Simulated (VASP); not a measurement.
Write the native input for VASP 6.6.1 that does the following.

- Task: single point
- Functional: PBE
- Potentials or basis: VASP PAW PBE potentials, release 64 (Li_sv, Nb_sv, O)
- Cutoff: 520 eV
- k mesh: 6 × 6 × 6
- Occupations: gaussian, width 0.05 eV
- Spin: no spin polarisation
- Dipole correction: no
- Further INCAR settings: ALGO = Normal; EDIFF = 1e-06; NBANDS = 45

The structure of LiNbO3 lies in POSCAR:

```
LiNbO3
1.0
    2.5948427099      1.4981331371      4.6721811297
   -2.5948427099      1.4981331371      4.6721811297
    0.0000000000     -2.9962662741      4.6721811297
Li Nb O
2 2 6
Direct
    0.2729093746      0.2206320908      0.3289909233
    0.7816289705      0.7816289705      0.7816289705
    0.0004207091      0.0004207091      0.0004207091
    0.5004207091      0.5004207091      0.5004207091
    0.1105883052      0.3579662670      0.7210657481
    0.7210657481      0.1105883052      0.3579662670
    0.3579662670      0.7210657481      0.1105883052
    0.2210657481      0.8579662670      0.6105883052
    0.8579662670      0.6105883052      0.2210657481
    0.6105883052      0.2210657481      0.8579662670
```

This cell differs from its parent crystal: atom 1 (Li) moved +0.300 Å towards its neighbour atom 8 (O) at 2.084 Å.

One way to write it, as run:

INCAR

```
SYSTEM = LiNbO3
ALGO = Normal
EDIFF = 1E-6
ENCUT = 520
GGA = PE
ISIF = 2
ISMEAR = 0
LASPH = .True.
LCHARG = .False.
LREAL = .False.
LWAVE = .False.
NBANDS = 45
NELM = 60
PREC = Accurate
SIGMA = 0.05
```

KPOINTS

```
k-points
0
Gamma
  6 6 6
  0 0 0
```

Potentials or basis: VASP PAW PBE potentials, release 64 (Li_sv, Nb_sv, O).

Launch:

```sh
$ cat potpaw_PBE.64/Li_sv/POTCAR potpaw_PBE.64/Nb_sv/POTCAR potpaw_PBE.64/O/POTCAR > POTCAR
$ mpirun -np 1 vasp_std > vasp.out
```

It gave:

```
Largest force          : 1.352 eV/Å
Band gap on the k mesh : 3.51 eV (least direct gap 3.54 eV)
```

Caveat: the cell differs from its parent crystal (atom 1 (Li) moved +0.300 Å towards its neighbour atom 8 (O) at 2.084 Å); forces of over 1 eV/Å act on the atoms, so gaps and moduli don't describe the material at rest.

It took 26 min on 1 thread of Intel Xeon 8259CL, on a shared host, peak memory 0.55 GiB.
